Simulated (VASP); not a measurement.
# Ta2B2C3 (P-6m2) in VASP: single point with PBE

Aim: the single point of Ta2B2C3 with PBE.

Program: VASP 6.6.1. These are calculated values, not measurements. Logs are shortened: lines on timing, memory, paths and dates and some standing lists are left out, and cuts for length are marked.

## (1) The cell of the first run

The structure is hexagonal, space group P-6m2 (No. 187). Conventional cell: a = 4.557 Å, b = 4.557 Å, c = 4.402 Å, α = 90.00°, β = 90.00°, γ = 120.00°. Within 3.2 Å of Ta (site symmetry -6m2) lie 6 C at 2.40 Å and 3 Ta at 2.63 Å. Ta (site symmetry -6m2) has 2 B at 2.20 Å and 3 Ta at 2.63 Å within 2.9 Å. Within 2.9 Å of B (site symmetry -6m2) lie 2 Ta at 2.20 Å and 6 C at 2.31 Å and 3 B at 2.63 Å. Within 2.2 Å of B (site symmetry -6m2) lie 3 C at 1.67 Å. C (site symmetry mm2) has 1 B at 1.67 Å and 2 C at 1.67 Å within 2.2 Å.

The cell was generated, and may not be a known phase.

## (2) Single point, PBE

INCAR reads:

```
SYSTEM = Ta2B2C3
ALGO = Normal
EDIFF = 1E-6
ENCUT = 600
GGA = PE
GGA_COMPAT = .False.
ISIF = 2
ISMEAR = 0
LASPH = .True.
LCHARG = .False.
LREAL = .False.
LWAVE = .False.
NBANDS = 29
NELM = 120
PREC = Accurate
SIGMA = 0.2
```

KPOINTS reads:

```
k-points
0
Gamma
  4 4 4
  0 0 0
```

POSCAR reads:

```
Ta2B2C3
1.0
    4.5569147342      0.0000000000      0.0000000000
   -2.2784573671      3.9464039227      0.0000000000
    0.0000000000      0.0000000000      4.4021652021
Ta B C
2 2 3
Direct
    0.0000000000      0.0000000000      0.5000000000
    0.6666666667      0.3333333333      0.5000000000
    0.6666666667      0.3333333333      0.0000000000
    0.3333333333      0.6666666667      0.0000000000
    0.1223455783      0.8776544217      0.0000000000
    0.1223455783      0.2446911566      0.0000000000
    0.7553088434      0.8776544217      0.0000000000
```

Potentials or basis: VASP PAW PBE potentials, release 64 (Ta_pv, B, C).

Command:

```sh
> cat potpaw_PBE.64/Ta_pv/POTCAR potpaw_PBE.64/B/POTCAR potpaw_PBE.64/C/POTCAR > POTCAR
> mpirun -np 1 vasp_std > vasp.out
```

OUTCAR:

```text
SYSTEM = Ta2B2C3
   EDIFF = 1E-6
   ENCUT = 600
   GGA = PE
   ISIF = 2
   ISMEAR = 0
   LASPH = .True.
   LREAL = .False.
   NELM = 120
   PREC = Accurate

 ion  position               nearest neighbor table
   1  0.000  0.000  0.500-   5 2.40   7 2.40   5 2.40   7 2.40   6 2.40   6 2.40   2 2.63   2 2.63
                             2 2.63
   2  0.667  0.333  0.500-   3 2.20   3 2.20   1 2.63   1 2.63   1 2.63
   3  0.667  0.333  0.000-   2 2.20   2 2.20
   4  0.333  0.667  0.000-   5 1.67   7 1.67   6 1.67
   5  0.122  0.878  0.000-   4 1.67   7 1.67   6 1.67   1 2.40   1 2.40
   6  0.122  0.245  0.000-   4 1.67   5 1.67   7 1.67   1 2.40   1 2.40
   7  0.755  0.878  0.000-   4 1.67   5 1.67   6 1.67   1 2.40   1 2.40

  LATTYP: Found a hexagonal cell.
 ALAT       =     4.5569147342
 C/A-ratio  =     0.9660407225

  Lattice vectors:

 A1 = (   4.5569147342,   0.0000000000,   0.0000000000)
 A2 = (  -2.2784573671,   3.9464039227,   0.0000000000)
 A3 = (   0.0000000000,   0.0000000000,   4.4021652021)

Analysis of symmetry for initial positions (statically):
=====================================================================
 Subroutine PRICEL returns:
 Original cell was already a primitive cell.

 Routine SETGRP: Setting up the symmetry group for a
 hexagonal supercell.

 Subroutine GETGRP returns: Found 12 space group operations
 (whereof 12 operations were pure point group operations)
 out of a pool of 24 trial point group operations.

The static configuration has the point symmetry D_3h.

Analysis of symmetry for dynamics (positions and initial velocities):
=====================================================================
 Subroutine PRICEL returns:
 Original cell was already a primitive cell.

 Routine SETGRP: Setting up the symmetry group for a
 hexagonal supercell.

 Subroutine GETGRP returns: Found 12 space group operations
 (whereof 12 operations were pure point group operations)
 out of a pool of 24 trial point group operations.

The dynamic configuration has the point symmetry D_3h.

 Subroutine INISYM returns: Found 12 space group operations
 (whereof 12 operations are pure point group operations),
 and found     1 'primitive' translations

----------------------------------------------------------------------------------------

                                     Primitive cell

  volume of cell :      79.1660

  direct lattice vectors                    reciprocal lattice vectors
     4.556914734  0.000000000  0.000000000     0.219446722  0.126697624  0.000000000
    -2.278457367  3.946403923  0.000000000     0.000000000  0.253395248  0.000000000
     0.000000000  0.000000000  4.402165202     0.000000000  0.000000000  0.227160943

  length of vectors
     4.556914734  4.556914734  4.402165202     0.253395248  0.253395248  0.227160943

  position of ions in fractional coordinates (direct lattice)
     0.000000000  0.000000000  0.500000000
     0.666666667  0.333333333  0.500000000
     0.666666667  0.333333333  0.000000000
     0.333333333  0.666666667  0.000000000
     0.122345578  0.877654422  0.000000000
     0.122345578  0.244691157  0.000000000
     0.755308843  0.877654422  0.000000000

  ion indices of the primitive-cell ions
   primitive index   ion index
                 1           1
                 2           2
                 3           3
                 4           4
                 5           5
                 6           6
                 7           7

----------------------------------------------------------------------------------------

 KPOINTS: k-points

Automatic generation of k-mesh.
 Grid dimensions read from file:
 generate k-points for:    4    4    4

 Generating k-lattice:

  Cartesian coordinates                     Fractional coordinates (reciprocal lattice)
     0.054861680  0.031674406  0.000000000     0.250000000  0.000000000  0.000000000
     0.000000000  0.063348812  0.000000000     0.000000000  0.250000000  0.000000000
     0.000000000  0.000000000  0.056790236     0.000000000  0.000000000  0.250000000

  Length of vectors
     0.063348812  0.063348812  0.056790236

  Shift w.r.t. Gamma in fractional coordinates (k-lattice)
     0.000000000  0.000000000  0.000000000

 Subroutine IBZKPT returns following result:
 ===========================================

 Found     12 irreducible k-points:

 Following reciprocal coordinates:
            Coordinates               Weight
  0.000000  0.000000  0.000000      1.000000
  0.250000  0.000000  0.000000      6.000000
  0.500000  0.000000  0.000000      3.000000
  0.250000  0.250000  0.000000      6.000000
  0.000000  0.000000  0.250000      2.000000
  0.250000  0.000000  0.250000     12.000000
  0.500000  0.000000  0.250000      6.000000
  0.250000  0.250000  0.250000     12.000000
  0.000000  0.000000  0.500000      1.000000
  0.250000  0.000000  0.500000      6.000000
  0.500000  0.000000  0.500000      3.000000
  0.250000  0.250000  0.500000      6.000000
   k-points           NKPTS =     12   k-points in BZ     NKDIM =     12   number of bands    NBANDS=     29
   number of dos      NEDOS =    301   number of ions     NIONS =      7
   total plane-waves  NPLWV =  46656
   dimension x,y,z NGX =    36 NGY =   36 NGZ =   36
   dimension x,y,z NGXF=    72 NGYF=   72 NGZF=   72
   ions per type =               2   2   3
   NGX,Y,Z   is equivalent  to a cutoff of  13.13, 13.13, 13.60 a.u.
   NGXF,Y,Z  is equivalent  to a cutoff of  26.27, 26.27, 27.19 a.u.
 SYSTEM =  Ta2B2C3
   PREC   = accura    normal or accurate (medium, high low for compatibility)
   ISTART =      0    job   : 0-new  1-cont  2-samecut
   ICHARG =      2    charge: 1-file 2-atom 10-const
   ISPIN  =      1    spin polarized calculation?
   LNONCOLLINEAR =      F non collinear calculations
   LSORBIT =      F    spin-orbit coupling
   LASPH  =      T    aspherical Exc in radial PAW
   ENCUT  =  600.0 eV  44.10 Ry    6.64 a.u.   9.10  9.10  8.79*2*pi/ulx,y,z
   NELM   =    120;   NELMIN=  2; NELMDL= -5     # of ELM steps
   EDIFF  = 0.1E-05   stopping-criterion for ELM
   LREAL  =      F    real-space projection
   EDIFFG = 0.1E-04   stopping-criterion for IOM
   NSW    =      0    number of steps for IOM
   IBRION =     -1    ionic relax: 0-MD 1-quasi-New 2-CG
   NFREE  =      0    steps in history (QN), initial steepest desc. (CG)
   ISIF   =      2    stress and relaxation
   ISYM   =      2    0-nonsym 1-usesym 2-fastsym
   POTIM  = 0.5000    time-step for ionic-motion
   TEBEG  =    0.0;   TEEND  =   0.0 temperature during run
   PSTRESS=    0.0 pullay stress
   NELECT =      40.0000    total number of electrons
   NUPDOWN=      -1.0000    fix difference up-down
   EMIN   =  10.00;   EMAX   =-10.00  energy-range for DOS
   EFERMI =   0.00;   METHOD = LEGACY
   ISMEAR =     0;   SIGMA  =   0.20  broadening in eV -4-tet -1-fermi 0-gaus
   EFERMI_NEDOS =   21; number of points for ismear=-14 and -15
   IALGO  =     38    algorithm
   IMIX   =      4    mixing-type and parameters
     AMIX     =   0.40;   BMIX     =  1.00
     AMIX_MAG =   1.60;   BMIX_MAG =  1.00
  volume/ion in A,a.u.               =      11.31        76.32
  Fermi-wavevector in a.u.,A,eV,Ry     =   1.303913  2.464038 23.132472  1.700189
  Thomas-Fermi vector in A             =   2.434883
   LORBIT       =      0    0 simple, 1 ext, 2 COOP (PROOUT), +10 PAW based schemes
   GGA     = PE    functional components
   LHFCALC =     F    Hartree Fock is set to
   AEXX    =    0.0000 exact exchange contribution
   IVDW    =     0    specifies the selected vdW correction
   LEPSILON=     F    determine dielectric tensor
   LRPA    =     F    only Hartree local field effects (RPA)
 non-spin polarized calculation
 Gauss-broadening in eV      SIGMA  =   0.20
  energy-cutoff  :      600.00
  volume of cell :       79.17
 maximum number of plane-waves:      2672
   NGX = 19   NGY = 19   NGZ = 17

 number of electron      40.0000003 magnetization

 Free energy of the ion-electron system (eV)
  ---------------------------------------------------
  ext. energy  EPLUGINS =         0.00000000
  ---------------------------------------------------
  free energy    TOTEN  =       -52.61651464 eV

  energy without entropy =      -52.54884369  energy(sigma->0) =      -52.58267916

 E-fermi :   5.8349     XC(G=0): -11.7393

 val. band max:        5.8213956557   @ k =   0.2500   0.0000   0.5000
 cond. band min:       5.9234702356   @ k =   0.0000   0.0000   0.2500
 fundamental gap:      0.1020745799
 Fermi energy:         5.8348583812

 k-point     1 :       0.0000    0.0000    0.0000
  band No.  band energies     occupation
      1     -28.5965      2.00000
      2     -28.5965      2.00000
      3     -28.5468      2.00000
      4     -28.1247      2.00000
      5     -27.5227      2.00000
      6     -27.5227      2.00000
[... 21 lines left out ...]
     28       9.7384      0.00000
     29      11.2110      0.00000

 k-point     2 :       0.2500    0.0000    0.0000
  band No.  band energies     occupation
      1     -28.6429      2.00000
      2     -28.5214      2.00000
      3     -28.4907      2.00000
      4     -28.1510      2.00000
      5     -27.6383      2.00000
      6     -27.4687      2.00000
[... 21 lines left out ...]
     28       9.8712      0.00000
     29      11.1848      0.00000

 k-point     3 :       0.5000    0.0000    0.0000
  band No.  band energies     occupation
      1     -28.6854      2.00000
      2     -28.4918      2.00000
      3     -28.3444      2.00000
      4     -28.1816      2.00000
      5     -27.7941      2.00000
      6     -27.4187      2.00000
[... 254 lines left out ...]
      5     -27.7930      2.00000
      6     -27.4181      2.00000
[... 21 lines left out ...]
     28      10.3907      0.00000
     29      10.6326      0.00000

 k-point    12 :       0.2500    0.2500    0.5000
  band No.  band energies     occupation
      1     -28.7090      2.00000
      2     -28.5250      2.00000
      3     -28.2728      2.00000
      4     -28.1845      2.00000
      5     -27.8639      2.00000
      6     -27.3912      2.00000
[... 21 lines left out ...]
     28      10.3020      0.00000
     29      10.5996      0.00000

------------------------ aborting loop because EDIFF is reached ----------------------------------------

  FORCE on cell =-STRESS in cart. coord.  units (eV):
  Direction    XX          YY          ZZ          XY          YZ          ZX
  --------------------------------------------------------------------------------------
  -------------------------------------------------------------------------------------
  Total       -0.0932614     -0.0932614      0.2220759      0.0000000      0.0000000      0.0000000
  in kB       -1.8874422     -1.8874422      4.4944156      0.0000000      0.0000000      0.0000000
  external PRESSURE =       0.2398437 kB  Pullay stress =       0.0000000 kB

 VOLUME and BASIS-vectors are now :
 -----------------------------------------------------------------------------
  energy-cutoff  :      600.00
  volume of cell :       79.17
      direct lattice vectors                 reciprocal lattice vectors
     4.556914734  0.000000000  0.000000000     0.219446722  0.126697624  0.000000000
    -2.278457367  3.946403923  0.000000000     0.000000000  0.253395248  0.000000000
     0.000000000  0.000000000  4.402165202     0.000000000  0.000000000  0.227160943

 POSITION                                       TOTAL-FORCE (eV/Angst)
 -----------------------------------------------------------------------------------
      0.00000      0.00000      2.20108         0.000000     -0.000000     -0.000000
      2.27846      1.31547      2.20108        -0.000000     -0.000000     -0.000000
      2.27846      1.31547      0.00000         0.000000     -0.000000     -0.000000
     -0.00000      2.63094      0.00000         0.000000     -0.000000     -0.000000
     -1.44218      3.46358      0.00000         0.021358     -0.012331      0.000000
      0.00000      0.96565      0.00000        -0.000000      0.024662     -0.000000
      1.44218      3.46358      0.00000        -0.021358     -0.012331      0.000000
 -----------------------------------------------------------------------------------
    total drift:                               -0.000000      0.000000     -0.000000

  FREE ENERGIE OF THE ION-ELECTRON SYSTEM (eV)
  ---------------------------------------------------
  free  energy   TOTEN  =       -52.6165146354 eV

  energy  without entropy=      -52.5488436928  energy(sigma->0) =      -52.58267916
```

Run time: 46 s. Hardware: 1 thread of Intel Xeon 8481C, shared host; peak memory 0.22 GiB.

Results:

* Free energy: -52.6165 eV
* Pressure: 0.0 GPa
* Largest force: 0.025 eV/Å
* Band gap on the k mesh: zero (bands 20 and 21 overlap by 1.28 eV)

Forces in eV/Å, atoms in the order of the input:
```
Ta   0.000  0.000  0.000
Ta   0.000  0.000  0.000
B    0.000  0.000  0.000
B    0.000  0.000  0.000
C    0.021 -0.012  0.000
C    0.000  0.025  0.000
C   -0.021 -0.012  0.000
```

Caveat: the k points lie up to 0.40 Å⁻¹ apart, too coarse for converged energies and pressures of a metal; spin-orbit coupling is left out, which moves the levels of the heavy elements.

The gap in the log of VASP goes by the Fermi energy; the results here count the filled bands.